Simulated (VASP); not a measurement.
# Ga36HN36 (a cell with a defect) in VASP: single point with PBE

Aim: the single point of Ga36HN36 (a cell with a defect) with PBE.

Program: VASP 6.6.1. These are calculated values, not measurements. Logs are shortened: lines on timing, memory, paths and dates and some standing lists are left out, and cuts for length are marked.

## 1. The cell of the first run

The cell holds a defect, 73 atoms: a = 9.656 Å, b = 9.656 Å, c = 10.487 Å, α = 90.00°, β = 90.00°, γ = 120.00°.

## 2. Single point, PBE

The input, INCAR:

```
SYSTEM = Ga36HN36
PREC = Accurate ; ENCUT = 520
EDIFF = 1E-6 ; ISMEAR = 0
SIGMA = 0.01 ; LREAL = Auto
LASPH = .TRUE. ; NELM = 120
ALGO = Normal ; ISIF = 2
LWAVE = .FALSE. ; LCHARG = .TRUE.
GGA = PE ; LELF = .TRUE.
LVHAR = .TRUE. ; NBANDS = 366
NELECT = 650.0 ; GGA_COMPAT = .FALSE.
ISYM = -1
```

The input, KPOINTS:

```
explicit points
1
Reciprocal
  0.25000000   0.25000000   0.25000000 1
```

The input, POSCAR:

```
Ga36HN36
1.0
    9.6558640376      0.0000000000      0.0000000000
   -4.8279320188      8.3622235521      0.0000000000
    0.0000000000      0.0000000000     10.4870679900
Ga N H
36 36 1
Direct
    0.2221430323      0.1113590488      0.2483623548
    0.1109105486      0.2225881370      0.5017639871
    0.2226882534      0.1109242831      0.7497851912
    0.1105726586      0.2229890720      0.9994565400
    0.2201880138      0.4434045078      0.2511863632
    0.1109206698      0.5556704855      0.5016549893
    0.2241644403      0.4452644741      0.7528407745
    0.1107210899      0.5548673880      0.9993775587
    0.2221318691      0.7772093831      0.2483731439
    0.1116619205      0.8895061261      0.4981326697
    0.2226748498      0.7781238133      0.7497633266
    0.1121316380      0.8896343166      0.9980689945
    0.5562785611      0.1114205298      0.2484150061
    0.4439821996      0.2218524411      0.4981435733
    0.5554915667      0.1108906797      0.7497603205
    0.4438076598      0.2212931289      0.9980469170
    0.5563999133      0.4459301979      0.2491593835
    0.4436800668      0.5555602249      0.4987789465
    0.5550795360      0.4426759505      0.7465952797
    0.4590683652      0.5630080381      1.0027179329
    0.5564280305      0.7772206859      0.2494520057
    0.4439089286      0.8895918455      0.4982606863
    0.5550724896      0.7786292878      0.7467847938
    0.4437693108      0.8897052509      0.9980539217
    0.8902008632      0.1133403178      0.2512086195
    0.7778564877      0.2226134792      0.5016759531
    0.8883881935      0.1094567119      0.7528479058
    0.7785790457      0.2227156992      0.9994093892
    0.8900301935      0.4433463123      0.2509335783
    0.7780239323      0.5554426308      0.4987052631
    0.8885564739      0.4450373011      0.7527590658
    0.7706639322      0.5627456602      1.0021367465
    0.8875562365      0.7770494421      0.2491943739
    0.7779813385      0.8898395241      0.4987912108
    0.8909113820      0.7784392761      0.7465844573
    0.7705578654      0.8745022126      1.0027348323
    0.2217018284      0.1117400293      0.4369969060
    0.1111379158      0.2224125645      0.1883920698
    0.2219937470      0.1114042888      0.9379572219
    0.1113072979      0.2223156658      0.6898030088
    0.2205447617      0.4438964267      0.4399325649
    0.1110397008      0.5551288956      0.1883590588
    0.2262138302      0.4467532692      0.9403849892
    0.1113541277      0.5553590558      0.6897313163
    0.2217064296      0.7772681740      0.4369727416
    0.1108720800      0.8886390848      0.1873843007
    0.2221222416      0.7779429066      0.9378741403
    0.1132352548      0.8897783330      0.6853428456
    0.5562219540      0.1118395183      0.4370096113
    0.4448110365      0.2226014210      0.1873699010
    0.5555046236      0.1113508113      0.9378527552
    0.4438071194      0.2203098749      0.6853422432
    0.5552825161      0.4444040752      0.4380670291
    0.4388066046      0.5528275586      0.1937027630
    0.5510848927      0.4353011818      0.9307412298
    0.4444974708      0.5553808851      0.6864084114
    0.5551841646      0.7783332633      0.4383065735
    0.4447563644      0.8887758923      0.1873668875
    0.5510493730      0.7826483937      0.9311231073
    0.4437682000      0.8897715100      0.6854616144
    0.8895313376      0.1129398873      0.4399931659
    0.7783036869      0.2223552567      0.1883870043
    0.8867892245      0.1073417346      0.9404007630
    0.7782129267      0.2221777961      0.6897200728
    0.8895968421      0.4439656066      0.4397289121
    0.7805931391      0.5527572240      0.1929287044
    0.8871519479      0.4462272728      0.9403042501
    0.7782843327      0.5551882815      0.6862738693
    0.8890661371      0.7781636304      0.4381008734
    0.7808015576      0.8947428598      0.1937405303
    0.8981063827      0.7822363414      0.9307362929
    0.7782546766      0.8890857623      0.6864236623
    0.6665768004      0.6668350861      0.0644780663
```

Potentials or basis: VASP PAW PBE potentials, release 64 (Ga_d, N, H).

Run with:

```console
$ cat potpaw_PBE.64/Ga_d/POTCAR potpaw_PBE.64/N/POTCAR potpaw_PBE.64/H/POTCAR > POTCAR
$ mpirun -np 1 vasp_std > vasp.out
```

OUTCAR:

```text
SYSTEM = Ga36HN36
   PREC = Accurate
   ENCUT = 520
   EDIFF = 1E-6
   ISMEAR = 0
   LREAL = Auto
   LASPH = .TRUE.
   NELM = 120
   ISIF = 2
   GGA = PE
   NELECT = 650.0
   ISYM = -1

 ion  position               nearest neighbor table
   1  0.222  0.111  0.248-  38 1.96  50 1.97  46 1.97  37 1.98
   2  0.111  0.223  0.502-  41 1.96  61 1.96  40 1.97  37 1.97
   3  0.223  0.111  0.750-  40 1.97  52 1.97  48 1.97  39 1.97
   4  0.111  0.223  0.999-  43 1.97  63 1.97  39 1.97  38 1.98
   5  0.220  0.443  0.251-  54 1.92  42 1.96  38 1.96  41 1.98
   6  0.111  0.556  0.502-  41 1.96  65 1.96  44 1.97  45 1.97
[... 64 lines left out ...]
  71  0.898  0.782  0.931-  12 1.92  35 1.93  32 1.99  36 1.99
  72  0.778  0.889  0.686-  34 1.97  27 1.97  23 1.97  35 1.97
  73  0.667  0.667  0.064-  20 1.85  36 1.85  32 1.86

IMPORTANT INFORMATION: All symmetrisations will be switched off!
NOSYMM: (Re-)initialisation of all symmetry stuff for point group C_1.

----------------------------------------------------------------------------------------

                                     Primitive cell

  volume of cell :     846.7730

  direct lattice vectors                    reciprocal lattice vectors
     9.655864038  0.000000000  0.000000000     0.103564010  0.059792709  0.000000000
    -4.827932019  8.362223552  0.000000000     0.000000000  0.119585418  0.000000000
     0.000000000  0.000000000 10.487067990     0.000000000  0.000000000  0.095355537

  length of vectors
     9.655864038  9.655864038 10.487067990     0.119585418  0.119585418  0.095355537

  position of ions in fractional coordinates (direct lattice)
     0.222143032  0.111359049  0.248362355
     0.110910549  0.222588137  0.501763987
     0.222688253  0.110924283  0.749785191
     0.110572659  0.222989072  0.999456540
     0.220188014  0.443404508  0.251186363
     0.110920670  0.555670486  0.501654989
[... 65 lines left out ...]
     0.778254677  0.889085762  0.686423662
     0.666576800  0.666835086  0.064478066

  ion indices of the primitive-cell ions
   primitive index   ion index
                 1           1
                 2           2
                 3           3
                 4           4
                 5           5
                 6           6
[... 65 lines left out ...]
                72          72
                73          73

----------------------------------------------------------------------------------------

 KPOINTS: explicit points

Read explicit list of k-points.

[... 28 lines left out ...]
   NFREE  =      0    steps in history (QN), initial steepest desc. (CG)
   ISIF   =      2    stress and relaxation
   ISYM   =     -1    0-nonsym 1-usesym 2-fastsym
   POTIM  = 0.5000    time-step for ionic-motion
   TEBEG  =    0.0;   TEEND  =   0.0 temperature during run
   PSTRESS=    0.0 pullay stress
   NELECT =     650.0000    total number of electrons
   NUPDOWN=      -1.0000    fix difference up-down
   EMIN   =  10.00;   EMAX   =-10.00  energy-range for DOS
   EFERMI =   0.00;   METHOD = LEGACY
   ISMEAR =     0;   SIGMA  =   0.01  broadening in eV -4-tet -1-fermi 0-gaus
   EFERMI_NEDOS =   21; number of points for ismear=-14 and -15
   IALGO  =     38    algorithm
   IMIX   =      4    mixing-type and parameters
     AMIX     =   0.40;   BMIX     =  1.00
     AMIX_MAG =   1.60;   BMIX_MAG =  1.00
  volume/ion in A,a.u.               =      11.60        78.28
  Fermi-wavevector in a.u.,A,eV,Ry     =   1.498961  2.832625 30.570707  2.246884
  Thomas-Fermi vector in A             =   2.610652
   LORBIT       =      0    0 simple, 1 ext, 2 COOP (PROOUT), +10 PAW based schemes
   GGA     = PE    functional components
   LHFCALC =     F    Hartree Fock is set to
   AEXX    =    0.0000 exact exchange contribution
   IVDW    =     0    specifies the selected vdW correction
   LEPSILON=     F    determine dielectric tensor
   LRPA    =     F    only Hartree local field effects (RPA)
 non-spin polarized calculation
 Gauss-broadening in eV      SIGMA  =   0.01
  energy-cutoff  :      520.00
  volume of cell :      846.77
 maximum number of plane-waves:     22813
 NGX is ok and might be reduce to    72
   NGX = 35   NGY = 35   NGZ = 39

 number of electron     649.9999727 magnetization

 Free energy of the ion-electron system (eV)
  ---------------------------------------------------
  ext. energy  EPLUGINS =         0.00000000
  ---------------------------------------------------
  free energy    TOTEN  =      -433.93573221 eV

  energy without entropy =     -433.93573221  energy(sigma->0) =     -433.93573221

 E-fermi :   6.1010     XC(G=0): -11.5549

 val. band max:        6.0250199951   @ k =   0.2500   0.2500   0.2500
 cond. band min:       8.2735002875   @ k =   0.2500   0.2500   0.2500
 fundamental gap:      2.2484802924
 Fermi energy:         6.1009880754

 k-point     1 :       0.2500    0.2500    0.2500
  band No.  band energies     occupation
      1     -10.5386      2.00000
      2     -10.3551      2.00000
      3     -10.3339      2.00000
      4     -10.2662      2.00000
      5     -10.1321      2.00000
      6     -10.1064      2.00000
[... 329 lines left out ...]
    336      10.0273      0.00000
    337      10.0926      0.00000
 [bands above 337 left out]

------------------------ aborting loop because EDIFF is reached ----------------------------------------

  FORCE on cell =-STRESS in cart. coord.  units (eV):
  Direction    XX          YY          ZZ          XY          YZ          ZX
  --------------------------------------------------------------------------------------
  -------------------------------------------------------------------------------------
  Total       14.0530145      9.5920037     19.1508031     -3.8910267      0.0781117     -0.1099375
  in kB       26.5896780     18.1490091     36.2351927     -7.3622030      0.1477951     -0.2080125
  external PRESSURE =      26.9912933 kB  Pullay stress =       0.0000000 kB

 VOLUME and BASIS-vectors are now :
 -----------------------------------------------------------------------------
  energy-cutoff  :      520.00
  volume of cell :      846.77
      direct lattice vectors                 reciprocal lattice vectors
     9.655864038  0.000000000  0.000000000     0.103564010  0.059792709  0.000000000
    -4.827932019  8.362223552  0.000000000     0.000000000  0.119585418  0.000000000
     0.000000000  0.000000000 10.487067990     0.000000000  0.000000000  0.095355537

 POSITION                                       TOTAL-FORCE (eV/Angst)
 -----------------------------------------------------------------------------------
      1.60735      0.93121      2.60459        -0.000188      0.000641      0.004584
     -0.00370      1.86133      5.26203        -0.001387      0.001977     -0.003720
      1.61471      0.92757      7.86305         0.001395     -0.000407     -0.004459
     -0.00890      1.86468     10.48137        -0.003117      0.001715     -0.002161
     -0.01462      3.70785      2.63421         0.004940      0.003444      0.003054
     -1.61170      4.64664      5.26089        -0.003117     -0.001514     -0.002386
[... 65 lines left out ...]
      3.22228      7.43473      7.19857         0.000393     -0.001903      0.000930
      3.21694      5.57622      0.67619        -0.005743      0.005992      0.005152
 -----------------------------------------------------------------------------------
    total drift:                                0.001108      0.000720     -0.009980

  FREE ENERGIE OF THE ION-ELECTRON SYSTEM (eV)
  ---------------------------------------------------
  free  energy   TOTEN  =      -433.9357322109 eV

  energy  without entropy=     -433.9357322109  energy(sigma->0) =     -433.93573221
```

Wall time 23 min (1 thread of Intel Xeon Platinum 8259CL at 2.50GHz (Skylake/Cascade Lake), shared host); peak memory 0.93 GiB.

Results:

```
Free energy   : -433.9357 eV
Largest force : 0.018 eV/Å
```

Forces on the atoms (eV/Å):
```
Ga   0.000  0.001  0.005
Ga  -0.001  0.002 -0.004
Ga   0.001  0.000 -0.004
Ga  -0.003  0.002 -0.002
Ga   0.005  0.003  0.003
Ga  -0.003 -0.002 -0.002
Ga   0.003  0.000 -0.004
Ga  -0.003 -0.003  0.001
Ga   0.003 -0.004  0.003
Ga  -0.001  0.001  0.000
Ga   0.002 -0.002 -0.004
Ga  -0.006 -0.004 -0.009
Ga   0.005  0.000  0.003
Ga   0.000  0.002  0.000
Ga   0.002 -0.001 -0.003
Ga   0.001  0.008 -0.008
Ga   0.000  0.004  0.013
Ga  -0.001  0.001  0.003
Ga   0.000 -0.001  0.003
Ga   0.004  0.004  0.006
Ga   0.004 -0.003  0.000
Ga  -0.001  0.001  0.000
Ga   0.001 -0.001  0.005
Ga   0.006 -0.003 -0.012
Ga   0.001 -0.006  0.001
Ga   0.002  0.004 -0.002
Ga   0.000 -0.004 -0.004
Ga   0.002  0.004 -0.001
Ga  -0.001  0.000  0.002
Ga  -0.002  0.002  0.004
Ga  -0.005  0.001 -0.001
Ga   0.002 -0.001  0.000
Ga  -0.003 -0.002  0.010
Ga  -0.001  0.001  0.004
Ga   0.000 -0.002  0.002
Ga  -0.002 -0.003  0.001
N    0.001 -0.001 -0.004
N    0.001 -0.001  0.000
N    0.002 -0.001  0.004
N    0.003 -0.003  0.000
N   -0.002  0.000 -0.001
N    0.002 -0.001  0.000
N   -0.007 -0.003 -0.001
N    0.000  0.002  0.001
N   -0.002  0.002 -0.004
N    0.003  0.000 -0.005
N   -0.001  0.006  0.005
N    0.000 -0.002  0.001
N   -0.003  0.000 -0.005
N    0.001 -0.004 -0.004
N   -0.005 -0.001  0.005
N    0.000 -0.002  0.001
N   -0.002  0.001  0.002
N   -0.004 -0.010  0.005
N   -0.001 -0.013 -0.005
N    0.000  0.000  0.002
N    0.000  0.000 -0.001
N   -0.001  0.000 -0.002
N   -0.014  0.008 -0.007
N    0.000 -0.001  0.001
N    0.000  0.002 -0.003
N    0.002 -0.001  0.000
N    0.000  0.007  0.000
N   -0.002 -0.003  0.000
N   -0.001  0.001 -0.001
N    0.006 -0.004  0.000
N    0.004 -0.001  0.000
N   -0.001  0.001  0.003
N    0.000  0.002  0.000
N    0.006  0.005  0.004
N    0.011  0.008 -0.005
N    0.000 -0.002  0.001
H   -0.006  0.006  0.005
```

Caveat: the cell carries a net charge on a neutralising background, which shifts energy and pressure; the cell is charged against a uniform background, so pressure and absolute levels hang on convention.
